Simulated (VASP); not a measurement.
# CoO (P-6m2) in VASP: further runs, part 2 of 2

VASP 6.6.1. The steps go on from the part before.

## 4. Single point, PBE, collinear spin, ferromagnetic start

This run uses another cell than the first one, of 10.24 Å³/atom.

Contents of INCAR:

```
SYSTEM = CoO
ALGO = Normal
EDIFF = 1E-6
ENCUT = 1340
GGA = PE
GGA_COMPAT = .FALSE.
ISIF = 2
ISMEAR = -1
ISPIN = 2
LASPH = .TRUE.
LCHARG = .FALSE.
LMAXMIX = 4
LORBIT = 11
LREAL = .FALSE.
LWAVE = .FALSE.
MAGMOM = 2 0
NBANDS = 22
NELM = 200
PREC = Accurate
SIGMA = 0.05
```

Contents of KPOINTS:

```
k-points
0
G
  11 11 10
  0 0 0
```

Contents of POSCAR:

```
CoO
1.0
    2.8938864250      0.0000000000      0.0000000000
   -1.4469432074      2.5061791557      0.0000000000
    0.0000000000      0.0000000000      2.8242897700
Co O
1 1
Direct
    0.0000000000      0.0000000000      0.0000000000
    0.6666666667      0.3333333333      0.5000000000
```

Potentials or basis: VASP PAW PBE potentials, release 64 (Co_sv, O_h).

Launch:

```sh
$ cat potpaw_PBE.64/Co_sv/POTCAR potpaw_PBE.64/O_h/POTCAR > POTCAR
$ mpirun -np 1 vasp_std > vasp.out
```

OUTCAR:

```text
SYSTEM = CoO
   EDIFF = 1E-6
   ENCUT = 1340
   GGA = PE
   ISIF = 2
   ISMEAR = -1
   ISPIN = 2
   LASPH = .TRUE.
   LORBIT = 11
   LREAL = .FALSE.
   NELM = 200
   PREC = Accurate

 ion  position               nearest neighbor table
   1  0.000  0.000  0.000-
   2  0.667  0.333  0.500-

  LATTYP: Found a hexagonal cell.
 ALAT       =     2.8938864250
 C/A-ratio  =     0.9759504539

  Lattice vectors:

 A1 = (   2.8938864250,   0.0000000000,   0.0000000000)
 A2 = (  -1.4469432074,   2.5061791557,   0.0000000000)
 A3 = (   0.0000000000,   0.0000000000,   2.8242897700)

Analysis of symmetry for initial positions (statically):
=====================================================================
 Subroutine PRICEL returns:
 Original cell was already a primitive cell.

 Routine SETGRP: Setting up the symmetry group for a
 hexagonal supercell.

 Subroutine GETGRP returns: Found 12 space group operations
 (whereof 12 operations were pure point group operations)
 out of a pool of 24 trial point group operations.

The static configuration has the point symmetry D_3h.

Analysis of symmetry for dynamics (positions and initial velocities):
=====================================================================
 Subroutine PRICEL returns:
 Original cell was already a primitive cell.

 Routine SETGRP: Setting up the symmetry group for a
 hexagonal supercell.

 Subroutine GETGRP returns: Found 12 space group operations
 (whereof 12 operations were pure point group operations)
 out of a pool of 24 trial point group operations.

The dynamic configuration has the point symmetry D_3h.

Analysis of structural, dynamic, and magnetic symmetry:
=====================================================================
 Subroutine PRICEL returns:
 Original cell was already a primitive cell.

 Routine SETGRP: Setting up the symmetry group for a
 hexagonal supercell.

 Subroutine GETGRP returns: Found 12 space group operations
 (whereof 12 operations were pure point group operations)
 out of a pool of 24 trial point group operations.

The overall configuration has the point symmetry D_3h.

 Subroutine INISYM returns: Found 12 space group operations
 (whereof 12 operations are pure point group operations),
 and found     1 'primitive' translations

----------------------------------------------------------------------------------------

                                     Primitive cell

  volume of cell :      20.4834

  direct lattice vectors                    reciprocal lattice vectors
     2.893886425  0.000000000  0.000000000     0.345556063  0.199506886  0.000000000
    -1.446943207  2.506179156  0.000000000     0.000000000  0.399013773  0.000000000
     0.000000000  0.000000000  2.824289770     0.000000000  0.000000000  0.354071318

  length of vectors
     2.893886425  2.893886419  2.824289770     0.399013772  0.399013773  0.354071318

  position of ions in fractional coordinates (direct lattice)
     0.000000000  0.000000000  0.000000000
     0.666666667  0.333333333  0.500000000

  ion indices of the primitive-cell ions
   primitive index   ion index
                 1           1
                 2           2

----------------------------------------------------------------------------------------

 KPOINTS: k-points
[... 56 lines left out ...]
   NGX,Y,Z   is equivalent  to a cutoff of  20.68, 20.68, 21.19 a.u.
   NGXF,Y,Z  is equivalent  to a cutoff of  41.36, 41.36, 42.38 a.u.
 SYSTEM =  CoO
   PREC   = accura    normal or accurate (medium, high low for compatibility)
   ISTART =      0    job   : 0-new  1-cont  2-samecut
   ICHARG =      2    charge: 1-file 2-atom 10-const
   ISPIN  =      2    spin polarized calculation?
   LNONCOLLINEAR =      F non collinear calculations
   LSORBIT =      F    spin-orbit coupling
   LASPH  =      T    aspherical Exc in radial PAW
   ENCUT  = 1340.0 eV  98.49 Ry    9.92 a.u.   8.64  8.64  8.43*2*pi/ulx,y,z
   NELM   =    200;   NELMIN=  2; NELMDL= -5     # of ELM steps
   EDIFF  = 0.1E-05   stopping-criterion for ELM
   LREAL  =      F    real-space projection
   EDIFFG = 0.1E-04   stopping-criterion for IOM
   NSW    =      0    number of steps for IOM
   IBRION =     -1    ionic relax: 0-MD 1-quasi-New 2-CG
   NFREE  =      0    steps in history (QN), initial steepest desc. (CG)
   ISIF   =      2    stress and relaxation
   ISYM   =      2    0-nonsym 1-usesym 2-fastsym
   POTIM  = 0.5000    time-step for ionic-motion
   TEBEG  =    0.0;   TEEND  =   0.0 temperature during run
   PSTRESS=    0.0 pullay stress
   NELECT =      23.0000    total number of electrons
   NUPDOWN=      -1.0000    fix difference up-down
   EMIN   =  10.00;   EMAX   =-10.00  energy-range for DOS
   EFERMI =   0.00;   METHOD = LEGACY
   ISMEAR =    -1;   SIGMA  =   0.05  broadening in eV -4-tet -1-fermi 0-gaus
   EFERMI_NEDOS =   21; number of points for ismear=-14 and -15
   IALGO  =     38    algorithm
   IMIX   =      4    mixing-type and parameters
     AMIX     =   0.40;   BMIX     =  1.00
     AMIX_MAG =   1.60;   BMIX_MAG =  1.00
  volume/ion in A,a.u.               =      10.24        69.11
  Fermi-wavevector in a.u.,A,eV,Ry     =   1.701570  3.215501 39.393500  2.895341
  Thomas-Fermi vector in A             =   2.781498
   LORBIT       =     11    0 simple, 1 ext, 2 COOP (PROOUT), +10 PAW based schemes
   GGA     = PE    functional components
   LHFCALC =     F    Hartree Fock is set to
   AEXX    =    0.0000 exact exchange contribution
   IVDW    =     0    specifies the selected vdW correction
   LEPSILON=     F    determine dielectric tensor
   LRPA    =     F    only Hartree local field effects (RPA)
 spin polarized calculation
  energy-cutoff  :     1340.00
  volume of cell :       20.48
 maximum number of plane-waves:      2302
 NGX is ok and might be reduce to    36

 number of electron      23.0000003 magnetization       3.0000717

 Free energy of the ion-electron system (eV)
  ---------------------------------------------------
  ext. energy  EPLUGINS =         0.00000000
  ---------------------------------------------------
  free energy    TOTEN  =       -12.95194114 eV

  energy without entropy =      -12.92283731  energy(sigma->0) =      -12.93738922

 E-fermi :   8.3996     XC(G=0): -12.3796

 val. band max:        8.3990567053   @ k =   0.2727  -0.0000   0.1000
 cond. band min:       8.4054616926   @ k =   0.4545   0.0909   0.4000
 fundamental gap:      0.0064049873
 Fermi energy:         8.3996047667

 spin component 1

 k-point     1 :       0.0000    0.0000    0.0000
  band No.  band energies     occupation
      1     -88.7614      1.00000
      2     -52.1502      1.00000
      3     -51.9168      1.00000
      4     -51.9168      1.00000
      5     -11.3999      1.00000
      6       3.8541      1.00000
[... 589 lines left out ...]
     21      35.0115      0.00000
     22      36.6098      0.00000

 [... further k-points ...]

 spin component 2

 k-point     1 :       0.0000    0.0000    0.0000
  band No.  band energies     occupation
      1     -85.6781      1.00000
      2     -48.9891      1.00000
      3     -48.9826      1.00000
      4     -48.9826      1.00000
      5     -10.7806      1.00000
      6       5.1809      1.00000
[... 589 lines left out ...]
     21      35.4342      0.00000
     22      37.0219      0.00000

 [... further k-points ...]
[... 5 lines left out ...]
  --------------------------------------------------------------------------------------
  -------------------------------------------------------------------------------------
  Total       -1.4836326     -1.4836326     -2.2436251     -0.0000000     -0.0000000      0.0000000
  in kB     -116.0470483   -116.0470479   -175.4922808     -0.0000002     -0.0000000      0.0000000
  external PRESSURE =    -135.8621257 kB  Pullay stress =       0.0000000 kB

 VOLUME and BASIS-vectors are now :
 -----------------------------------------------------------------------------
  energy-cutoff  :     1340.00
  volume of cell :       20.48
      direct lattice vectors                 reciprocal lattice vectors
     2.893886425  0.000000000  0.000000000     0.345556063  0.199506886  0.000000000
    -1.446943207  2.506179156  0.000000000     0.000000000  0.399013773  0.000000000
     0.000000000  0.000000000  2.824289770     0.000000000  0.000000000  0.354071318

 POSITION                                       TOTAL-FORCE (eV/Angst)
 -----------------------------------------------------------------------------------
      0.00000      0.00000      0.00000        -0.000000     -0.000000      0.000000
      1.44694      0.83539      1.41214         0.000000      0.000000      0.000000
 -----------------------------------------------------------------------------------
    total drift:                               -0.000000      0.000000      0.000000

  FREE ENERGIE OF THE ION-ELECTRON SYSTEM (eV)
  ---------------------------------------------------
  free  energy   TOTEN  =       -12.9519411387 eV

  energy  without entropy=      -12.9228373086  energy(sigma->0) =      -12.93738922

 total charge

# of ion       s       p       d       tot
------------------------------------------
    1        2.140   6.059   6.635  14.834
    2        1.050   2.267   0.000   3.317
--------------------------------------------------
tot          3.190   8.326   6.635  18.151

 magnetization (x)

# of ion       s       p       d       tot
------------------------------------------
    1        0.006   0.006   2.524   2.536
    2        0.022   0.268   0.000   0.290
--------------------------------------------------
tot          0.028   0.274   2.524   2.826
```

OSZICAR:

```text
N       E                     dE             d eps       ncg     rms          rms(c)
DAV:   1     0.389570579194E+03    0.38957E+03   -0.20340E+04  9998   0.407E+03
DAV:   2     0.139166227497E+02   -0.37565E+03   -0.35312E+03 12650   0.916E+02
DAV:   3    -0.154588442798E+02   -0.29375E+02   -0.28307E+02 11850   0.204E+02
DAV:   4    -0.159233892664E+02   -0.46454E+00   -0.46366E+00 11310   0.230E+01
DAV:   5    -0.159352693679E+02   -0.11880E-01   -0.11879E-01 10474   0.387E+00    0.177E+01
DAV:   6    -0.155373565835E+02    0.39791E+00   -0.24630E+01 14946   0.976E+01    0.368E+01
DAV:   7    -0.131463703071E+02    0.23910E+01   -0.21107E+01 11642   0.751E+01    0.857E+00
DAV:   8    -0.129781948850E+02    0.16818E+00   -0.73401E-01 13368   0.119E+01    0.438E+00
DAV:   9    -0.130032125889E+02   -0.25018E-01   -0.29466E-01 15650   0.909E+00    0.345E+00
DAV:  10    -0.129498298767E+02    0.53383E-01   -0.11774E-01 13860   0.704E+00    0.919E-01
DAV:  11    -0.129527992808E+02   -0.29694E-02   -0.19394E-02 12638   0.181E+00    0.460E-01
DAV:  12    -0.129526150648E+02    0.18422E-03   -0.19014E-03 13102   0.731E-01    0.361E-01
DAV:  13    -0.129518906028E+02    0.72446E-03   -0.22258E-03 13986   0.800E-01    0.109E-01
DAV:  14    -0.129519359794E+02   -0.45377E-04   -0.20807E-04 11878   0.167E-01    0.455E-02
DAV:  15    -0.129519414305E+02   -0.54511E-05   -0.32561E-05 12986   0.643E-02    0.227E-02
DAV:  16    -0.129519426365E+02   -0.12060E-05   -0.87279E-06 11636   0.466E-02    0.205E-02
DAV:  17    -0.129519409991E+02    0.16374E-05   -0.47913E-06 10620   0.493E-02    0.269E-03
DAV:  18    -0.129519411387E+02   -0.13963E-06   -0.91239E-07  6176   0.866E-03
   1 F= -.12951941E+02 E0= -.12937389E+02  d E =-.291038E-01  mag=     3.0000
```

Run time: 6.8 min. Hardware: 1 thread of Intel Xeon Platinum 8375C at 2.90GHz (Ice Lake), shared host; peak memory 0.43 GiB.

Results:

```yaml
Free_energy: -12.9519 eV
Pressure: -13.6 GPa
Band_gap_on_the_k_mesh: zero (filled and empty bands overlap)
Net_moment: 3.00 μB per cell
Site_moments: Co +2.54; O +0.29 μB
Valence_electrons_inside_the_program's_atomic_spheres: Co 14.83; O 3.32
```

Stress tensor (GPa, compression positive):
```
-11.60   0.00   0.00
  0.00 -11.60   0.00
  0.00   0.00 -17.55
```

Caveat: the stress differs along the axes, from -18 to -12 GPa; a cell with one magnetic atom can't hold antiferromagnetic order, which such compounds often take; semilocal functionals often make such compounds metallic where correlation or magnetic order opens a gap, which also shifts bond lengths.

## 5. Single point, PBE, collinear spin, ferromagnetic start

This run uses another cell than the first one, of 10.44 Å³/atom.

Contents of INCAR:

```
ALGO     = Normal         # electronic algorithm
EDIFF    = 1E-6           # SCF threshold, eV
ENCUT    = 1340           # plane-wave cutoff, eV
GGA      = PE             # functional
GGA_COMPAT= False        
ISIF     = 2              # what is computed and relaxed
ISMEAR   = -1             # smearing method
ISPIN    = 2              # spin polarisation
LASPH    = True           # aspherical terms in the spheres
LCHARG   = False          # write CHGCAR
LMAXMIX  = 4              # l up to which the mixer works
LORBIT   = 11             # projections on sites
LREAL    = False          # projectors in reciprocal space
LWAVE    = False          # write WAVECAR
MAGMOM   = 2 0            # initial moments
NBANDS   = 22             # bands
NELM     = 200            # most SCF steps
PREC     = Accurate       # precision mode
SIGMA    = 0.05           # smearing width, eV
```

Contents of KPOINTS:

```
k-points
0
Gamma
  11 11 10
```

Contents of POSCAR:

```
CoO
1.0
    2.9123193196      0.0000000000      0.0000000000
   -1.4561596547      2.5221425106      0.0000000000
    0.0000000000      0.0000000000      2.8422793619
Co O
1 1
Direct
    0.0000000000      0.0000000000      0.0000000000
    0.6666666667      0.3333333333      0.5000000000
```

Launch:

```sh
$ cat potpaw_PBE.64/Co_sv/POTCAR potpaw_PBE.64/O_h/POTCAR > POTCAR
$ mpirun -np 1 vasp_std > vasp.out
```

It took 3.1 min on 1 thread of Intel Xeon Platinum 8488C (Sapphire Rapids), shared host; peak memory 0.43 GiB.

Results (log left out):

```
Free energy                                           : -12.9163 eV
Pressure                                              : -15.8 GPa
Band gap on the k mesh                                : zero (filled and empty bands overlap)
Net moment                                            : 3.00 μB per cell
Site moments                                          : Co +2.54; O +0.29 μB
Valence electrons inside the program's atomic spheres : Co 14.83; O 3.31
```

Stress tensor (GPa, compression positive):
```
-13.65   0.00   0.00
  0.00 -13.65   0.00
  0.00   0.00 -20.22
```

Levels at points of the mesh, in eV from the Fermi level:
Spin up:
| k point | band 10 | band 11 | band 12 | band 13 | band 14 | band 15 | band 16 | band 17 |
| --- | --- | --- | --- | --- | --- | --- | --- | --- |
| (0.00, 0.00, 0.00) | -2.95 | -2.95 | -1.04 | -1.04 | 0.20 | 14.07 | 15.50 | 15.50 |
| (0.00, 0.00, 0.50) | -3.15 | -2.12 | -1.22 | -1.22 | 6.12 | 6.38 | 19.96 | 19.96 |
Spin down:
```csv
k point,band 7,band 8,band 9,band 10,band 11,band 12,band 13,band 14
"(0.00, 0.00, 0.00)",-3.13,-2.72,-2.38,0.42,0.42,0.72,0.72,0.80
"(0.00, 0.00, 0.50)",-2.52,-2.52,-0.83,-0.83,-0.24,1.01,1.01,6.78
```

Caveat: the stress differs along the axes, from -20 to -14 GPa; a cell with one magnetic atom can't hold antiferromagnetic order, which such compounds often take; semilocal functionals often make such compounds metallic where correlation or magnetic order opens a gap, which also shifts bond lengths.

## 6. Summary

| potentials or basis | spin | cell | k mesh | cutoff (eV) | smearing | gap on the mesh (eV) | pressure (GPa) | moment (μB) |
| --- | --- | --- | --- | --- | --- | --- | --- | --- |
| VASP PAW PBE potentials, release 64 (Co_sv, O_h) | collinear, ferromagnetic start | a = 2.837, b = 2.837, c = 2.769 Å, angles 90.0, 90.0, 120.0°, 2 atoms, atomic positions A | 11 × 11 × 10 | 1340 | fermi-dirac 0.05 eV | none | -5.3 | 3.00 |
| VASP PAW PBE potentials, release 64 (Co_sv, O) | collinear, antiferromagnetic start | a = 2.856, b = 4.947, c = 2.788 Å, 4 atoms, atomic positions B | 7 × 4 × 7 | 700 | gaussian 0.05 eV | none | -9.1 | 0.00 |
| VASP PAW PBE potentials, release 64 (Co_sv, O_h) | collinear, ferromagnetic start | a = 2.894, b = 2.894, c = 2.824 Å, angles 90.0, 90.0, 120.0°, 2 atoms, atomic positions A | 11 × 11 × 10 | 1340 | fermi-dirac 0.05 eV | none | -13.6 | 3.00 |
| VASP PAW PBE potentials, release 64 (Co_sv, O_h) | collinear, ferromagnetic start | a = 2.912, b = 2.912, c = 2.842 Å, angles 90.0, 90.0, 120.0°, 2 atoms, atomic positions A | 11 × 11 × 10 | 1340 | fermi-dirac 0.05 eV | none | -15.8 | 3.00 |

Alike in all rows: task single point; level PBE.

Caveats: semilocal functionals often make such compounds metallic where correlation or magnetic order opens a gap, which also shifts bond lengths; a cell with one magnetic atom can't hold antiferromagnetic order, which such compounds often take (at least some runs); the cell stands under tension (at least some runs); the stress differs along the axes, from -15 to -6 GPa (at least some runs); the stress differs along the axes, from -18 to -12 GPa (at least some runs); the stress differs along the axes, from -20 to -14 GPa (at least some runs).

Absolute energies hang on the potentials; compare differences alone.
